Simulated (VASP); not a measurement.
Wanted: the native input for a VASP 6.6.1 run.

* Task: relaxation of cell and atoms
* Functional: LDA
* Potentials or basis: VASP PAW LDA potentials, release 64 (Mg)
* Cutoff: 600 eV
* k mesh: 20 × 20 × 20
* Occupations: gaussian, width 0.1 eV
* Spin: no spin polarisation
* Target pressure: 1e-06 GPa
* Dipole correction: no
* Further INCAR settings: ALGO = Normal; EDIFF = 1e-06; IBRION = 2; EDIFFG = -0.004; NSW = 70; ISIF = 3

The structure of Mg lies in POSCAR:

```
Mg
1.0
   -1.6378494654      1.6378494654      1.6378494654
    1.6378494654     -1.6378494654      1.6378494654
    1.6378494654      1.6378494654     -1.6378494654
Mg
1
Direct
    0.0000000000      0.0000000000      0.0000000000
```

This isn't the form of Mg at room conditions, which is hcp.

These files were run (other wordings do the same):

INCAR

```
SYSTEM = Mg
ALGO = Normal
EDIFF = 1E-6
EDIFFG = -0.004
ENCUT = 600
GGA = CA
IBRION = 2
ISIF = 3
ISMEAR = 0
LASPH = .TRUE.
LCHARG = .FALSE.
LREAL = .FALSE.
LWAVE = .FALSE.
NELM = 80
NSW = 70
PREC = Accurate
PSTRESS = 9.999999999999999e-06
SIGMA = 0.1
```

KPOINTS

```
k-points
0
G
  20 20 20
  0 0 0
```

Potentials or basis: VASP PAW LDA potentials, release 64 (Mg).

The run is started by

```console
$ cat potpaw_LDA.64/Mg/POTCAR > POTCAR
$ mpirun -np 1 vasp_std > vasp.out
```

It gave:

- Relaxed volume: 21.37 Å³/atom
- Relaxed cell: a = 3.028 Å, b = 3.028 Å, c = 3.028 Å, α = 109.47°, β = 109.47°, γ = 109.47°
- Space group after relaxing (to 0.1 Å): Im-3m (No. 229)
- Energy change on relaxing (the run minimises the enthalpy): -117.9 meV/atom
- Ionic steps: 19
- Pressure after relaxing: 0.0 GPa
- Band gap on the k mesh: zero (bands 1 and 2 overlap by 4.96 eV)

Caveat: the cell is relaxed towards a set pressure, so the run minimises the enthalpy, not the energy; the volume moved by over 15 % at a fixed basis, so the end points are rough.

It took 42 s on 1 thread of Intel(R) Xeon(R) Platinum 8488C (Sapphire Rapids) (shared host), peak memory 0.15 GiB.
